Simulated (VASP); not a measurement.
# TeW: single point with PBEsol

The system is TeW.

```
W Te
1.0
     3.86196    0.00000    0.00000
     0.00000    3.86196    0.00000
     0.00000    0.00000    6.68883
W Te
2 2
Direct
  0.00000 0.00000 0.00000
  0.50000 0.50000 0.00000
  0.50000 0.00000 0.29113
  0.00000 0.50000 0.70887
```

```json
{"Program": "VASP 6.6.1", "Task": "single point", "Functional": "PBEsol", "Potentials or basis": "VASP PAW PBE potentials, release 64 (W_sv, Te)", "Cutoff": "520 eV", "k mesh": "8 × 8 × 6", "Occupations": "gaussian, width 0.05 eV", "Spin": "collinear spin", "Starting moments": "[0.05, 0.05, 0.0, 0.0] μB", "Dipole correction": "no", "Further INCAR settings": "ALGO = Normal; EDIFF = 1e-06; NBANDS = 32"}
```

```
Pressure                                              : 0.3 GPa
Largest force                                         : 0.049 eV/Å
Band gap on the k mesh                                : zero (filled and empty bands overlap)
Net moment                                            : 0.00 μB per cell
Valence electrons inside the program's atomic spheres : W 12.09; Te 3.44
```

Forces in eV/Å, atoms in the order of the input:
```
W    0.000  0.000  0.000
W    0.000  0.000  0.000
Te   0.000  0.000  0.049
Te   0.000  0.000 -0.049
```

Levels at points of the mesh, in eV from the Fermi level:
Spin up:
```
           k point  band 16  band 17  band 18  band 19  band 20  band 21  band 22  band 23  band 24  band 25
(0.00, 0.00, 0.00)    -2.79    -2.62    -2.62    -1.04    -0.92     1.34     1.46     1.46     2.60     2.60
(0.50, 0.00, 0.00)    -3.40    -1.86    -1.86    -1.34    -1.34    -0.25    -0.25     0.41     0.41     1.77
(0.50, 0.50, 0.00)    -3.76    -3.50    -3.50    -1.76    -1.76     0.20     0.20     1.45     1.45     1.69
(0.00, 0.00, 0.50)    -2.47    -2.08    -2.08    -1.71    -0.82     1.37     1.37     1.68     1.68     2.50
(0.50, 0.00, 0.50)    -3.42    -2.17    -2.17    -1.35    -1.35    -0.25    -0.25     1.13     1.13     1.97
(0.50, 0.50, 0.50)    -4.36    -3.21    -3.21    -2.28    -2.28     0.08     0.08     1.69     1.69     3.68
```
Spin down:
```
           k point  band 16  band 17  band 18  band 19  band 20  band 21  band 22  band 23  band 24  band 25
(0.00, 0.00, 0.00)    -2.79    -2.62    -2.62    -1.04    -0.92     1.34     1.46     1.46     2.60     2.60
(0.50, 0.00, 0.00)    -3.40    -1.86    -1.86    -1.34    -1.34    -0.25    -0.25     0.41     0.41     1.77
(0.50, 0.50, 0.00)    -3.76    -3.50    -3.50    -1.76    -1.76     0.20     0.20     1.45     1.45     1.69
(0.00, 0.00, 0.50)    -2.47    -2.08    -2.08    -1.71    -0.82     1.37     1.37     1.68     1.68     2.50
(0.50, 0.00, 0.50)    -3.42    -2.17    -2.17    -1.35    -1.35    -0.25    -0.25     1.13     1.13     1.97
(0.50, 0.50, 0.50)    -4.36    -3.21    -3.21    -2.28    -2.28     0.08     0.08     1.69     1.69     3.68
```

It took 5.3 min on 1 thread of Intel(R) Xeon(R) Processor (Emerald Rapids) (shared host), peak memory 0.43 GiB.

Caveat: the PAW data sets were made with another functional, which shifts forces and pressure a little; spin-orbit coupling is left out, which moves the levels of the heavy elements.
